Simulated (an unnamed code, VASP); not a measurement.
**YN in VASP and in the unnamed code**

INCAR

```
PREC = Accurate
ENCUT = 600
EDIFF = 1E-6
ISMEAR = 0
SIGMA = 0.01
LREAL = False
LASPH = True
NELM = 120
ALGO = Normal
ISIF = 2
LWAVE = False
LCHARG = True
GGA = PE
LELF = True
LVHAR = True
NBANDS = 15
GGA_COMPAT = False
```

The input KPOINTS:

```
regular mesh
0
Gamma
  6 6 6
```

Contents of POSCAR:

```
YN
1.0
    0.0000000000      2.6479930000      2.6479930000
    2.6479930000      0.0000000000      2.6479930000
    2.6479930000      2.6479930000      0.0000000000
Y N
1 1
Direct
    0.0000000000      0.0000000000      0.0000000000
    0.7500000000      0.7500000000      0.7500000000
```

Input for the unnamed code:

```yaml
crystal:
  lattice:
    - [0.0, 2.647993, 2.647993]
    - [2.647993, 0.0, 2.647993]
    - [2.647993, 2.647993, 0.0]
  atoms:
    - { symbol: "Y", position: [0.0, 0.0, 0.0] }
    - { symbol: "N", position: [0.75, 0.75, 0.75] }
basis: {}
kpoints:
  mp_grid: { grid: [6, 6, 6] }
hamiltonian:
  xc: pbe
  pseudopotentials: { kind: nc }
scf:
  occupations: { method: fixed }
output:
  forces: true
  stress: true
  eigenvalues: true
```

Alike in both runs: task single point; functional PBE; k mesh 6 × 6 × 6; no spin polarisation.

|  | VASP | unnamed code |
| --- | --- | --- |
| version | VASP 6.6.1 | unnamed code |
| potentials or method | VASP PAW PBE potentials, release 64 (Y_sv, N) | scalar-relativistic, plane waves, norm-conserving potentials |
| plane-wave cutoff (eV) | 600 | 1240 |
| occupations | gaussian, width 0.01 eV | fixed |
| valence electrons in the cell | 16 | 16 |

```tsv
	VASP	unnamed code	unnamed code less VASP
gap on the k mesh at the Fermi level (eV)	2.03	2.04	+0.016
least direct gap on the mesh (eV)	2.23	2.23	0.000
pressure (GPa)	-1.3	-1.0	+0.29
```

Time and hardware:

- unnamed code: 5.4 s of wall time on 1 thread (processor not recorded), started by `dft run input.yaml --threads 1 --pin off --max-ram 1331MiB --backend cpu --events-out ev --progress --plain --runs-dir out`.

Each run was timed once on a shared host, so it is rough. A run may also have computed things that aren't shown. The unnamed code was a development build.
